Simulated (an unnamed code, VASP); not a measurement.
**SiC: VASP beside the unnamed code**

```
CELL_PARAMETERS angstrom
0.00000 2.16453 2.16453
2.16453 0.00000 2.16453
2.16453 2.16453 0.00000
ATOMIC_POSITIONS crystal
Si 0.00000 0.00000 0.00000
C 0.25000 0.25000 0.25000
```

Alike in both runs: task single point; functional LDA; k mesh 10 × 10 × 10; no spin polarisation.

```csv
,VASP,unnamed code
version,VASP 6.6.1,unnamed code
potentials or method,"VASP PAW LDA potentials, release 64 (Si, C), cutoff 600 eV","scalar-relativistic, plane waves, PAW"
occupations,"gaussian, width 0.01 eV",fixed
valence electrons in the cell,8,8
```

The unnamed code gave:

| Property | Result |
| --- | --- |
| gap on the k mesh at the Fermi level (eV) | 1.30 |
| least direct gap on the mesh (eV) | 4.54 |

**Question.** What did VASP give for the same quantities?

**Answer.** gap on the k mesh at the Fermi level (eV): 1.29; least direct gap on the mesh (eV): 4.52.

LDA's correlation is that of Perdew and Zunger in VASP and of Perdew and Wang (1992) in the unnamed code.

How long it took:

|  | VASP | unnamed code |
| --- | --- | --- |
| wall time | not given | 2.2 s |
| run on | 1 core | 2 threads |
| processor | Intel Xeon 8259CL | Intel Xeon at 2.3 GHz |
| launch command | `mpirun -np 1 vasp_std > vasp.out` | `dft run input.yaml --threads 2 --pin off --max-ram 6144MiB --backend cpu --events-out ev --progress --plain --runs-dir out` |

Each run was timed once on a shared host, so it is rough. A time includes anything else that the run computed. The unnamed code was a development build. These times show the scale of the cost.
